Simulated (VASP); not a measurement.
# MoS2 in VASP: single point with PBEsol+D3(BJ)

Aim: the single point of MoS2 with PBEsol+D3(BJ).

All numbers are computed with VASP 6.6.1; they aren't measurements. Logs are shortened: lines on timing, memory, paths and dates and some standing lists are left out, and cuts for length are marked.

**1. The cell of the first run**

The cell holds a slab with vacuum, 3 atoms: a = 3.117 Å, b = 3.117 Å, c = 27.612 Å, α = 90.00°, β = 90.00°, γ = 120.00°.

**2. Single point, PBEsol+D3(BJ)**

File INCAR:

```
SYSTEM = MoS2
  PREC = Accurate
  ENCUT = 400
  EDIFF = 1E-6
  ISMEAR = 0
  SIGMA = 0.04
  LREAL = .FALSE.
  LASPH = .TRUE.
  NELM = 120
  ALGO = Normal
  ISIF = 2
  LWAVE = .FALSE.
  LCHARG = .TRUE.
  LDIPOL = .TRUE.
  IDIPOL = 3
  DIPOL = 0.5 0.5 0.687
  GGA = PS
  IVDW = 12
  LELF = .TRUE.
  LVHAR = .TRUE.
  LVACPOTAV = .TRUE.
  NBANDS = 20
  GGA_COMPAT = .FALSE.
  NELMDL = -8
```

File KPOINTS:

```
regular mesh
0
G
  18 18 1
  0 0 0
```

File POSCAR:

```
MoS2
1.0
    3.1168845611      0.0000000000      0.0000000000
   -1.5584422806      2.6993012105      0.0000000000
    0.0000000000      0.0000000000     27.6115675565
S Mo
2 1
Direct
    0.6666666667      0.3333333333      0.6296641345
    0.6666666667      0.3333333333      0.7436420963
    0.0000000000      1.0000000000      0.6870121510
```

Potentials or basis: VASP PAW PBE potentials, release 64 (S, Mo_sv).

Command:

```console
$ cat potpaw_PBE.64/S/POTCAR potpaw_PBE.64/Mo_sv/POTCAR > POTCAR
$ mpirun -np 1 vasp_std > vasp.out
```

OUTCAR:

```text
SYSTEM = MoS2
   PREC = Accurate
   ENCUT = 400
   EDIFF = 1E-6
   ISMEAR = 0
   LREAL = .FALSE.
   LASPH = .TRUE.
   NELM = 120
   ISIF = 2
   GGA = PS
   IVDW = 12
   NELMDL = -8
 IVDW          = 12

 ion  position               nearest neighbor table
   1  0.667  0.333  0.630-   3 2.40   3 2.40   3 2.40
   2  0.667  0.333  0.744-   3 2.38   3 2.38   3 2.38
   3  0.000  0.000  0.687-   2 2.38   2 2.38   2 2.38   1 2.40   1 2.40   1 2.40

  LATTYP: Found a hexagonal cell.
 ALAT       =     3.1168845611
 C/A-ratio  =     8.8587071530

  Lattice vectors:

 A1 = (   3.1168845611,   0.0000000000,   0.0000000000)
 A2 = (  -1.5584422806,   2.6993012105,   0.0000000000)
 A3 = (   0.0000000000,   0.0000000000,  27.6115675565)

Analysis of symmetry for initial positions (statically):
=====================================================================
 Subroutine PRICEL returns:
 Original cell was already a primitive cell.

 Routine SETGRP: Setting up the symmetry group for a
 hexagonal supercell.

 Subroutine GETGRP returns: Found  6 space group operations
 (whereof  6 operations were pure point group operations)
 out of a pool of 24 trial point group operations.

The static configuration has the point symmetry C_3v.

Analysis of symmetry for dynamics (positions and initial velocities):
=====================================================================
 Subroutine PRICEL returns:
 Original cell was already a primitive cell.

 Routine SETGRP: Setting up the symmetry group for a
 hexagonal supercell.

 Subroutine GETGRP returns: Found  6 space group operations
 (whereof  6 operations were pure point group operations)
 out of a pool of 24 trial point group operations.

The dynamic configuration has the point symmetry C_3v.

 Subroutine INISYM returns: Found  6 space group operations
 (whereof  6 operations are pure point group operations),
 and found     1 'primitive' translations

----------------------------------------------------------------------------------------

                                     Primitive cell

  volume of cell :     232.3074

  direct lattice vectors                    reciprocal lattice vectors
     3.116884561  0.000000000  0.000000000     0.320833185  0.185233126  0.000000000
    -1.558442281  2.699301210  0.000000000     0.000000000  0.370466251  0.000000000
     0.000000000  0.000000000 27.611567556     0.000000000  0.000000000  0.036216705

  length of vectors
     3.116884561  3.116884561 27.611567556     0.370466251  0.370466251  0.036216705

  position of ions in fractional coordinates (direct lattice)
     0.666666667  0.333333333  0.629664134
     0.666666667  0.333333333  0.743642096
     0.000000000  0.000000000  0.687012151

  ion indices of the primitive-cell ions
   primitive index   ion index
                 1           1
                 2           2
                 3           3

----------------------------------------------------------------------------------------

 KPOINTS: regular mesh

Automatic generation of k-mesh.
 Grid dimensions read from file:
 generate k-points for:   18   18    1

 Generating k-lattice:

  Cartesian coordinates                     Fractional coordinates (reciprocal lattice)
     0.017824066  0.010290729  0.000000000     0.055555556  0.000000000  0.000000000
     0.000000000  0.020581458  0.000000000     0.000000000  0.055555556  0.000000000
     0.000000000  0.000000000  0.036216705     0.000000000  0.000000000  1.000000000

  Length of vectors
     0.020581458  0.020581458  0.036216705

  Shift w.r.t. Gamma in fractional coordinates (k-lattice)
     0.000000000  0.000000000  0.000000000

 Subroutine IBZKPT returns following result:
 ===========================================

 Found     37 irreducible k-points:

 Following reciprocal coordinates:
            Coordinates               Weight
  0.000000  0.000000  0.000000      1.000000
  0.055556  0.000000  0.000000      6.000000
  0.111111  0.000000  0.000000      6.000000
  0.166667  0.000000  0.000000      6.000000
  0.222222  0.000000  0.000000      6.000000
  0.277778 -0.000000  0.000000      6.000000
[... 16 lines left out ...]
  0.333333  0.111111  0.000000     12.000000
  0.388889  0.111111  0.000000     12.000000
 [... further k-points ...]
   k-points           NKPTS =     37   k-points in BZ     NKDIM =     37   number of bands    NBANDS=     20
   number of dos      NEDOS =    301   number of ions     NIONS =      3
   total plane-waves  NPLWV =  72000
   dimension x,y,z NGX =    20 NGY =   20 NGZ =  180
   dimension x,y,z NGXF=    40 NGYF=   40 NGZF=  360
   ions per type =               2   1
   NGX,Y,Z   is equivalent  to a cutoff of  10.67, 10.67, 10.84 a.u.
   NGXF,Y,Z  is equivalent  to a cutoff of  21.33, 21.33, 21.68 a.u.
 SYSTEM =  MoS2
   PREC   = accura    normal or accurate (medium, high low for compatibility)
   ISTART =      0    job   : 0-new  1-cont  2-samecut
   ICHARG =      2    charge: 1-file 2-atom 10-const
   ISPIN  =      1    spin polarized calculation?
   LNONCOLLINEAR =      F non collinear calculations
   LSORBIT =      F    spin-orbit coupling
   LASPH  =      T    aspherical Exc in radial PAW
   ENCUT  =  400.0 eV  29.40 Ry    5.42 a.u.   5.08  5.08 45.03*2*pi/ulx,y,z
   NELM   =    120;   NELMIN=  2; NELMDL= -8     # of ELM steps
   EDIFF  = 0.1E-05   stopping-criterion for ELM
   LREAL  =      F    real-space projection
   EDIFFG = 0.1E-04   stopping-criterion for IOM
   NSW    =      0    number of steps for IOM
   IBRION =     -1    ionic relax: 0-MD 1-quasi-New 2-CG
   NFREE  =      0    steps in history (QN), initial steepest desc. (CG)
   ISIF   =      2    stress and relaxation
   ISYM   =      2    0-nonsym 1-usesym 2-fastsym
   POTIM  = 0.5000    time-step for ionic-motion
   TEBEG  =    0.0;   TEEND  =   0.0 temperature during run
   PSTRESS=    0.0 pullay stress
   NELECT =      26.0000    total number of electrons
   NUPDOWN=      -1.0000    fix difference up-down
   EMIN   =  10.00;   EMAX   =-10.00  energy-range for DOS
   EFERMI =   0.00;   METHOD = LEGACY
   ISMEAR =     0;   SIGMA  =   0.04  broadening in eV -4-tet -1-fermi 0-gaus
   EFERMI_NEDOS =   21; number of points for ismear=-14 and -15
   IALGO  =     38    algorithm
   IMIX   =      4    mixing-type and parameters
     AMIX     =   0.40;   BMIX     =  1.00
     AMIX_MAG =   1.60;   BMIX_MAG =  1.00
  volume/ion in A,a.u.               =      77.44       522.56
  Fermi-wavevector in a.u.,A,eV,Ry     =   0.788942  1.490884  8.468660  0.622429
  Thomas-Fermi vector in A             =   1.893984
   LORBIT       =      0    0 simple, 1 ext, 2 COOP (PROOUT), +10 PAW based schemes
   GGA     = PS    functional components
   LHFCALC =     F    Hartree Fock is set to
   AEXX    =    0.0000 exact exchange contribution
   IVDW    =    12    specifies the selected vdW correction
   LEPSILON=     F    determine dielectric tensor
   LRPA    =     F    only Hartree local field effects (RPA)
 non-spin polarized calculation
 Gauss-broadening in eV      SIGMA  =   0.04
  energy-cutoff  :      400.00
  volume of cell :      232.31
 maximum number of plane-waves:      4247
   NGX = 11   NGY = 11   NGZ = 91

 dipolmoment           0.000000      0.000000     -0.000407 electrons x Angstroem

 number of electron      26.0000000 magnetization

 dipolmoment           0.000000      0.000000      0.000712 electrons x Angstroem

 Free energy of the ion-electron system (eV)
  ---------------------------------------------------
  ext. energy  EPLUGINS =         0.00000000
  ---------------------------------------------------
  free energy    TOTEN  =       -23.41487429 eV

  energy without entropy =      -23.41487429  energy(sigma->0) =      -23.41487429

 E-fermi :  -2.6595     XC(G=0):  -2.8473

 val. band max:       -2.9758327030   @ k =   0.3333   0.3333   0.0000
 cond. band min:      -1.0887062671   @ k =   0.1667   0.1667   0.0000
 fundamental gap:      1.8871264360
 Fermi energy:        -2.6595460523

 k-point     1 :       0.0000    0.0000    0.0000
  band No.  band energies     occupation
      1     -63.6680      2.00000
      2     -37.8978      2.00000
      3     -37.6000      2.00000
      4     -37.6000      2.00000
      5     -17.2612      2.00000
      6     -15.9360      2.00000
[... 12 lines left out ...]
     19       2.6176      0.00000
     20       3.0245      0.00000

 k-point     2 :       0.0556    0.0000    0.0000
  band No.  band energies     occupation
      1     -63.6665      2.00000
      2     -37.8951      2.00000
      3     -37.6144      2.00000
      4     -37.6033      2.00000
      5     -17.2106      2.00000
      6     -15.9145      2.00000
[... 12 lines left out ...]
     19       2.6812      0.00000
     20       3.0945      0.00000

 k-point     3 :       0.1111    0.0000    0.0000
  band No.  band energies     occupation
      1     -63.6622      2.00000
      2     -37.8868      2.00000
      3     -37.6559      2.00000
      4     -37.6127      2.00000
      5     -17.0623      2.00000
      6     -15.8512      2.00000
[... 12 lines left out ...]
     19       2.8699      0.00000
     20       3.2919      0.00000

 k-point     4 :       0.1667    0.0000    0.0000
  band No.  band energies     occupation
      1     -63.6556      2.00000
      2     -37.8743      2.00000
      3     -37.7189      2.00000
      4     -37.6270      2.00000
      5     -16.8262      2.00000
      6     -15.7507      2.00000
[... 429 lines left out ...]
 k-point    23 :       0.3333    0.1111    0.0000
  band No.  band energies     occupation
      1     -63.6221      2.00000
      2     -38.0010      2.00000
      3     -37.8105      2.00000
      4     -37.7257      2.00000
      5     -15.3885      2.00000
      6     -15.1463      2.00000
[... 12 lines left out ...]
     19       5.1837      0.00000
     20       5.2561      0.00000

 k-point    24 :       0.3889    0.1111    0.0000
  band No.  band energies     occupation
      1     -63.6180      2.00000
      2     -38.0347      2.00000
      3     -37.8027      2.00000
      4     -37.7375      2.00000
      5     -15.1669      2.00000
      6     -15.0548      2.00000
[... 12 lines left out ...]
     19       5.5440      0.00000
     20       5.6869      0.00000

 [... further k-points ...]

------------------------ aborting loop because EDIFF is reached ----------------------------------------

 Edisp (eV)   -0.74876

 E8    (eV) :    -0.4911

  FORCE on cell =-STRESS in cart. coord.  units (eV):
  Direction    XX          YY          ZZ          XY          YZ          ZX
  --------------------------------------------------------------------------------------
  -------------------------------------------------------------------------------------
  Total      -0.29134    -0.29134    -0.68732     0.00000     0.00000     0.00000
  in kB      -2.00933    -2.00933    -4.74031     0.00000     0.00000     0.00000
  external pressure =       -2.92 kB  Pullay stress =        0.00 kB

 VOLUME and BASIS-vectors are now :
 -----------------------------------------------------------------------------
  energy-cutoff  :      400.00
  volume of cell :      232.31
      direct lattice vectors                 reciprocal lattice vectors
     3.116884561  0.000000000  0.000000000     0.320833185  0.185233126  0.000000000
    -1.558442281  2.699301210  0.000000000     0.000000000  0.370466251  0.000000000
     0.000000000  0.000000000 27.611567556     0.000000000  0.000000000  0.036216705

 POSITION                                       TOTAL-FORCE (eV/Angst)
 -----------------------------------------------------------------------------------
      1.55844      0.89977     17.38601        -0.000000      0.000000      0.336863
      1.55844      0.89977     20.53312         0.000000      0.000000     -0.024658
      0.00000      0.00000     18.96948        -0.000000     -0.000000     -0.312205
 -----------------------------------------------------------------------------------
    total drift:                                0.000000     -0.000000      0.000062

  FREE ENERGIE OF THE ION-ELECTRON SYSTEM (eV)
  ---------------------------------------------------
  free  energy   TOTEN  =       -24.1636315656 eV

  energy  without entropy=      -24.1636315656  energy(sigma->0) =      -24.16363157

 vacuum level on the upper side and lower side of the slab         2.923         2.908
```

Wall time 2.7 min (1 thread of Intel Xeon (Emerald Rapids), shared host); peak memory 0.32 GiB.

Results:

```yaml
Free_energy: -24.1636 eV
Largest_force: 0.337 eV/Å
Band_gap_on_the_k_mesh: 1.89 eV (least direct gap 1.92 eV)
Dispersion_energy_per_atom: -0.250 eV
```

Forces in eV/Å, atoms in the order of the input:
```
S    0.000  0.000  0.337
S    0.000  0.000 -0.025
Mo   0.000  0.000 -0.312
```

Levels at points of the mesh, in eV from the valence-band top:
| k point | band 11 | band 12 | band 13 | band 14 | band 15 | band 16 |
| --- | --- | --- | --- | --- | --- | --- |
| (0.00, 0.00, 0.00) | -1.38 | -1.38 | -0.21 | 2.94 | 2.94 | 3.18 |
| (0.50, 0.00, 0.00) | -2.04 | -0.81 | -0.69 | 2.50 | 2.96 | 3.95 |

Caveat: the PAW data sets were made with another functional, which shifts forces and pressure a little.
